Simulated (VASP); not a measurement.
Here is a VASP 6.6.1 calculation.

The input INCAR:

```
  PREC = Accurate
  ENCUT = 520
  EDIFF = 1E-6
  ISMEAR = 0
  SIGMA = 0.1
  LREAL = F
  LASPH = T
  NELM = 100
  ALGO = Normal
  ISIF = 2
  LWAVE = F
  LCHARG = F
  NBANDS = 17
  ISYM = 0
```

KPOINTS

```
Automatic mesh
0
Gamma
  12 7 10
```

Contents of POSCAR:

```
Ni
1.0
    0.0000000000     -1.7716500000     -1.7716500000
   -3.5433000000     -1.7716500000     -1.7716500000
    0.0000000000      1.7716500000     -1.7716500000
Ni
2
Direct
    0.0000000000      0.0000000000      0.0000000000
    0.0000000000      0.5000000000      0.5000000000
```

Potentials or basis: VASP PAW LDA potentials, release 64 (Ni).

Launch:

```sh
$ cat potpaw_LDA.64/Ni/POTCAR > POTCAR
$ mpirun -np 1 vasp_std > vasp.out
```

Q: Predict the band gap on the k mesh.

A: Zero (band 10 reaches 8.72 eV, above the bottom of band 11 at 8.11 eV).

Q: Predict the pressure.

A: -21.2 GPa.

Caveat: the run has no spin polarisation. Spin polarisation is off, so any magnetic state and its effect on volume and gap are missing.

The LDA single point behind this (2 atoms in its input) took 1.7 min of wall time on one MPI rank of Intel Xeon Platinum 8375C (Ice Lake). The host was shared, so the time is rough.
